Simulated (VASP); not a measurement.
# Ir (Fm-3m) in VASP: single point with PBE

Aim: the single point of Ir with PBE.

Everything below comes from runs of VASP 6.6.1. Logs are shortened: lines on timing, memory, paths and dates and some standing lists are left out, and cuts for length are marked.

## (1) The cell of the first run

It takes space group Fm-3m (No. 225, cubic). Conventional cell: a = 3.870 Å, b = 3.870 Å, c = 3.870 Å, α = 90.00°, β = 90.00°, γ = 90.00°. Ir (site symmetry m-3m) has 12 Ir at 2.74 Å within 3.6 Å.

## (2) Single point, PBE

INCAR reads:

```
PREC = Accurate
ENCUT = 500
EDIFF = 1E-6
ISMEAR = 0
SIGMA = 0.1
LREAL = F
LASPH = T
NELM = 120
ALGO = Normal
ISIF = 2
LWAVE = F
LCHARG = F
GGA = PE
NBANDS = 10
GGA_COMPAT = F
```

KPOINTS reads:

```
Automatic mesh
0
Gamma
  18 18 18
```

POSCAR reads:

```
Ir
1.0
    0.0000000000      1.9351387631      1.9351387631
    1.9351387631      0.0000000000      1.9351387631
    1.9351387631      1.9351387631      0.0000000000
Ir
1
Direct
    0.0000000000      0.0000000000      0.0000000000
```

Potentials or basis: VASP PAW PBE potentials, release 64 (Ir).

Launch:

```
$ cat potpaw_PBE.64/Ir/POTCAR > POTCAR
$ mpirun -np 1 vasp_std > vasp.out
```

OUTCAR:

```text
PREC = Accurate
   ENCUT = 500
   EDIFF = 1E-6
   ISMEAR = 0
   LREAL = F
   LASPH = T
   NELM = 120
   ISIF = 2
   GGA = PE

 ion  position               nearest neighbor table
   1  0.000  0.000  0.000-

  LATTYP: Found a face centered cubic cell.
 ALAT       =     3.8702775262

  Lattice vectors:

 A1 = (   0.0000000000,   1.9351387631,   1.9351387631)
 A2 = (   1.9351387631,   0.0000000000,   1.9351387631)
 A3 = (   1.9351387631,   1.9351387631,   0.0000000000)

Analysis of symmetry for initial positions (statically):
=====================================================================
 Subroutine PRICEL returns:
 Original cell was already a primitive cell.

 Routine SETGRP: Setting up the symmetry group for a
 face centered cubic supercell.

 Subroutine GETGRP returns: Found 48 space group operations
 (whereof 48 operations were pure point group operations)
 out of a pool of 48 trial point group operations.

The static configuration has the point symmetry O_h .

Analysis of symmetry for dynamics (positions and initial velocities):
=====================================================================
 Subroutine PRICEL returns:
 Original cell was already a primitive cell.

 Routine SETGRP: Setting up the symmetry group for a
 face centered cubic supercell.

 Subroutine GETGRP returns: Found 48 space group operations
 (whereof 48 operations were pure point group operations)
 out of a pool of 48 trial point group operations.

The dynamic configuration has the point symmetry O_h .

 Subroutine INISYM returns: Found 48 space group operations
 (whereof 48 operations are pure point group operations),
 and found     1 'primitive' translations

----------------------------------------------------------------------------------------

                                     Primitive cell

  volume of cell :      14.4933

  direct lattice vectors                    reciprocal lattice vectors
     0.000000000  1.935138763  1.935138763    -0.258379404  0.258379404  0.258379404
     1.935138763  0.000000000  1.935138763     0.258379404 -0.258379404  0.258379404
     1.935138763  1.935138763  0.000000000     0.258379404  0.258379404 -0.258379404

  length of vectors
     2.736699484  2.736699484  2.736699484     0.447526255  0.447526255  0.447526255

  position of ions in fractional coordinates (direct lattice)
     0.000000000  0.000000000  0.000000000

  ion indices of the primitive-cell ions
   primitive index   ion index
                 1           1

----------------------------------------------------------------------------------------

 KPOINTS: Automatic mesh

Automatic generation of k-mesh.
 Grid dimensions read from file:
 generate k-points for:   18   18   18

 Generating k-lattice:

  Cartesian coordinates                     Fractional coordinates (reciprocal lattice)
    -0.014354411  0.014354411  0.014354411     0.055555556  0.000000000  0.000000000
     0.014354411 -0.014354411  0.014354411     0.000000000  0.055555556  0.000000000
     0.014354411  0.014354411 -0.014354411     0.000000000  0.000000000  0.055555556

  Length of vectors
     0.024862570  0.024862570  0.024862570

  Shift w.r.t. Gamma in fractional coordinates (k-lattice)
     0.000000000  0.000000000  0.000000000

 Subroutine IBZKPT returns following result:
 ===========================================

 Found    195 irreducible k-points:

 Following reciprocal coordinates:
            Coordinates               Weight
  0.000000  0.000000  0.000000      1.000000
  0.055556  0.000000  0.000000      8.000000
  0.111111  0.000000  0.000000      8.000000
  0.166667  0.000000  0.000000      8.000000
  0.222222  0.000000  0.000000      8.000000
  0.277778  0.000000  0.000000      8.000000
[... 16 lines left out ...]
 -0.277778  0.055556  0.000000     24.000000
 -0.222222  0.055556  0.000000     24.000000
 [... further k-points ...]
   k-points           NKPTS =    195   k-points in BZ     NKDIM =    195   number of bands    NBANDS=     10
   number of dos      NEDOS =    301   number of ions     NIONS =      1
   total plane-waves  NPLWV =   8000
   dimension x,y,z NGX =    20 NGY =   20 NGZ =   20
   dimension x,y,z NGXF=    40 NGYF=   40 NGZF=   40
   ions per type =               1
   NGX,Y,Z   is equivalent  to a cutoff of  12.15, 12.15, 12.15 a.u.
   NGXF,Y,Z  is equivalent  to a cutoff of  24.30, 24.30, 24.30 a.u.
 SYSTEM =  unknown system
   PREC   = accura    normal or accurate (medium, high low for compatibility)
   ISTART =      0    job   : 0-new  1-cont  2-samecut
   ICHARG =      2    charge: 1-file 2-atom 10-const
   ISPIN  =      1    spin polarized calculation?
   LNONCOLLINEAR =      F non collinear calculations
   LSORBIT =      F    spin-orbit coupling
   LASPH  =      T    aspherical Exc in radial PAW
   ENCUT  =  500.0 eV  36.75 Ry    6.06 a.u.   4.99  4.99  4.99*2*pi/ulx,y,z
   NELM   =    120;   NELMIN=  2; NELMDL= -5     # of ELM steps
   EDIFF  = 0.1E-05   stopping-criterion for ELM
   LREAL  =      F    real-space projection
   EDIFFG = 0.1E-04   stopping-criterion for IOM
   NSW    =      0    number of steps for IOM
   IBRION =     -1    ionic relax: 0-MD 1-quasi-New 2-CG
   NFREE  =      0    steps in history (QN), initial steepest desc. (CG)
   ISIF   =      2    stress and relaxation
   ISYM   =      2    0-nonsym 1-usesym 2-fastsym
   POTIM  = 0.5000    time-step for ionic-motion
   TEBEG  =    0.0;   TEEND  =   0.0 temperature during run
   PSTRESS=    0.0 pullay stress
   NELECT =       9.0000    total number of electrons
   NUPDOWN=      -1.0000    fix difference up-down
   EMIN   =  10.00;   EMAX   =-10.00  energy-range for DOS
   EFERMI =   0.00;   METHOD = LEGACY
   ISMEAR =     0;   SIGMA  =   0.10  broadening in eV -4-tet -1-fermi 0-gaus
   EFERMI_NEDOS =   21; number of points for ismear=-14 and -15
   IALGO  =     38    algorithm
   IMIX   =      4    mixing-type and parameters
     AMIX     =   0.40;   BMIX     =  1.00
     AMIX_MAG =   1.60;   BMIX_MAG =  1.00
  volume/ion in A,a.u.               =      14.49        97.81
  Fermi-wavevector in a.u.,A,eV,Ry     =   1.396691  2.639363 26.541494  1.950745
  Thomas-Fermi vector in A             =   2.520020
   LORBIT       =      0    0 simple, 1 ext, 2 COOP (PROOUT), +10 PAW based schemes
   GGA     = PE    functional components
   LHFCALC =     F    Hartree Fock is set to
   AEXX    =    0.0000 exact exchange contribution
   IVDW    =     0    specifies the selected vdW correction
   LEPSILON=     F    determine dielectric tensor
   LRPA    =     F    only Hartree local field effects (RPA)
 non-spin polarized calculation
 Gauss-broadening in eV      SIGMA  =   0.10
  energy-cutoff  :      500.00
  volume of cell :       14.49
 maximum number of plane-waves:       380
   NGX =  9   NGY =  9   NGZ =  9

 number of electron       9.0000000 magnetization

 Free energy of the ion-electron system (eV)
  ---------------------------------------------------
  ext. energy  EPLUGINS =         0.00000000
  ---------------------------------------------------
  free energy    TOTEN  =        -8.85360864 eV

  energy without entropy =       -8.84824988  energy(sigma->0) =       -8.85092926

 E-fermi :  10.0221     XC(G=0): -13.8445

 val. band max:       10.0193693756   @ k =   0.5000   0.2222   0.1111
 cond. band min:      10.0265711468   @ k =   0.3333   0.1111   0.0556
 fundamental gap:      0.0072017712
 Fermi energy:        10.0221247228

 k-point     1 :       0.0000    0.0000    0.0000
  band No.  band energies     occupation
      1      -0.8693      2.00000
      2       6.2467      2.00000
      3       6.2467      2.00000
      4       6.2467      2.00000
      5       8.8337      2.00000
      6       8.8337      2.00000
      7      24.3622      0.00000
      8      29.8050      0.00000
      9      29.8050      0.00000
     10      29.8050      0.00000

 k-point     2 :       0.0556    0.0000    0.0000
  band No.  band energies     occupation
      1      -0.7352      2.00000
      2       6.1758      2.00000
      3       6.3047      2.00000
      4       6.3047      2.00000
      5       8.7966      2.00000
      6       8.7966      2.00000
      7      24.5918      0.00000
      8      29.0669      0.00000
      9      30.0230      0.00000
     10      30.0230      0.00000

 k-point     3 :       0.1111    0.0000    0.0000
  band No.  band energies     occupation
      1      -0.3462      2.00000
      2       5.9936      2.00000
      3       6.4567      2.00000
      4       6.4567      2.00000
      5       8.7160      2.00000
      6       8.7160      2.00000
      7      25.2220      0.00000
      8      27.6165      0.00000
      9      30.6566      0.00000
     10      30.6566      0.00000

 k-point     4 :       0.1667    0.0000    0.0000
  band No.  band energies     occupation
      1       0.2516      2.00000
      2       5.7861      2.00000
      3       6.6273      2.00000
      4       6.6273      2.00000
      5       8.6865      2.00000
      6       8.6865      2.00000
      7      25.8979      0.00000
      8      26.2167      0.00000
      9      31.6434      0.00000
     10      31.6434      0.00000
[... 222 lines left out ...]
 k-point    22 :      -0.3333    0.0556    0.0000
  band No.  band energies     occupation
      1       2.1741      2.00000
      2       6.3387      2.00000
      3       6.4742      2.00000
      4       6.7361      2.00000
      5       9.6287      2.00000
      6      10.4947      0.00000
      7      20.5096      0.00000
      8      25.2837      0.00000
      9      30.4353      0.00000
     10      32.4910      0.00000

 k-point    23 :      -0.2778    0.0556    0.0000
  band No.  band energies     occupation
      1       1.8783      2.00000
      2       5.9283      2.00000
      3       6.5462      2.00000
      4       6.6498      2.00000
      5       9.0293      2.00000
      6       9.9074      1.89514
      7      22.3647      0.00000
      8      26.2126      0.00000
      9      31.4437      0.00000
     10      33.5874      0.00000

 k-point    24 :      -0.2222    0.0556    0.0000
  band No.  band energies     occupation
      1       1.3033      2.00000
      2       5.6018      2.00000
      3       6.6882      2.00000
      4       6.7773      2.00000
      5       8.5624      2.00000
      6       9.3871      2.00000
      7      24.0474      0.00000
      8      26.8215      0.00000
      9      31.7811      0.00000
     10      33.0190      0.00000

 [... further k-points ...]

------------------------ aborting loop because EDIFF is reached ----------------------------------------

  FORCE on cell =-STRESS in cart. coord.  units (eV):
  Direction    XX          YY          ZZ          XY          YZ          ZX
  --------------------------------------------------------------------------------------
  -------------------------------------------------------------------------------------
  Total        0.0500909      0.0500909      0.0500909      0.0000000     -0.0000000      0.0000000
  in kB        5.5373623      5.5373623      5.5373623      0.0000000     -0.0000000      0.0000000
  external PRESSURE =       5.5373623 kB  Pullay stress =       0.0000000 kB

 VOLUME and BASIS-vectors are now :
 -----------------------------------------------------------------------------
  energy-cutoff  :      500.00
  volume of cell :       14.49
      direct lattice vectors                 reciprocal lattice vectors
     0.000000000  1.935138763  1.935138763    -0.258379404  0.258379404  0.258379404
     1.935138763  0.000000000  1.935138763     0.258379404 -0.258379404  0.258379404
     1.935138763  1.935138763  0.000000000     0.258379404  0.258379404 -0.258379404

 POSITION                                       TOTAL-FORCE (eV/Angst)
 -----------------------------------------------------------------------------------
      0.00000      0.00000      0.00000         0.000000      0.000000      0.000000
 -----------------------------------------------------------------------------------
    total drift:                                0.000000      0.000000      0.000000

  FREE ENERGIE OF THE ION-ELECTRON SYSTEM (eV)
  ---------------------------------------------------
  free  energy   TOTEN  =        -8.8536086365 eV

  energy  without entropy=       -8.8482498760  energy(sigma->0) =       -8.85092926
```

Wall time 12 s (1 thread of Intel Xeon 8481C, shared host); peak memory 0.15 GiB.

What came out:

```yaml
Free_energy: -8.8536 eV
Pressure: 0.6 GPa
Band_gap_on_the_k_mesh: zero (an odd number of electrons rules out a gap without spin polarisation)
```

Caveat: spin-orbit coupling is left out, which moves the levels of the heavy elements.
